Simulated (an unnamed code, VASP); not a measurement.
**Hg2Ru2O7: VASP beside the unnamed code**

```
CELL_PARAMETERS angstrom
0.00000 5.10055 5.10055
5.10055 0.00000 5.10055
5.10055 5.10055 0.00000
ATOMIC_POSITIONS crystal
Hg 0.12500 0.12500 0.12500
Hg 0.62500 0.12500 0.12500
Hg 0.12500 0.12500 0.62500
Hg 0.12500 0.62500 0.12500
Ru 0.62500 0.62500 0.62500
Ru 0.12500 0.62500 0.62500
Ru 0.62500 0.62500 0.12500
Ru 0.62500 0.12500 0.62500
O 0.55800 0.94200 0.94200
O 0.69200 0.30800 0.69200
O 0.94200 0.55800 0.55800
O 0.30800 0.69200 0.30800
O 0.94200 0.55800 0.94200
O 0.69200 0.69200 0.30800
O 0.55800 0.94200 0.55800
O 0.30800 0.30800 0.69200
O 0.69200 0.30800 0.30800
O 0.94200 0.94200 0.55800
O 0.30800 0.69200 0.69200
O 0.55800 0.55800 0.94200
O 0.00000 0.00000 0.00000
O 0.25000 0.25000 0.25000
```

Alike in both runs: task electric field gradients; functional PBE; k mesh 4 × 4 × 4; occupations fermi-dirac, width 0.02 eV; collinear spin.

|  | VASP | unnamed code |
| --- | --- | --- |
| version | VASP 6.6.1 | unnamed code |
| potentials or method | VASP PAW PBE potentials, release 64 (Hg, Ru_pv, O) | plane-wave PAW, scalar-relativistic |
| plane-wave cutoff (eV) | 520 | 420 |
| valence electrons in the cell | 188 | 228 |

```csv
,VASP,unnamed code,unnamed code less VASP
pressure (GPa),5.7,4.9,-0.75
rms of the force components (eV/Å),0.028,0.028,0.0000
net moment per atom (μB),0.04,0.04,0.000
size of the moment on the site where the two differ most (μB),0.15,0.12,-0.038
size of Vzz on the site where it differs most (V/Å²),290.5,189.4,-101.08
```

Site moments also hang on the region over which each program counts them. Atom by atom the forces differ by 0.000 eV/Å (rms over components). VASP's potentials hold 188 valence electrons a cell and the unnamed code's 228, so a difference there can come from the potentials and not from the codes.

Spin-orbit coupling is off throughout.

Cost of the runs:

- unnamed code: 67 s of wall time on 2 threads of an Arm Neoverse V2, started by `dft run input.yaml --threads 2 --pin off --max-ram 5120MiB --backend cpu --events-out ev --progress --plain --runs-dir out`.

Each run was timed once on a host shared with other jobs, which can slow it. A run may also have computed things that aren't shown. The unnamed code was a development build.
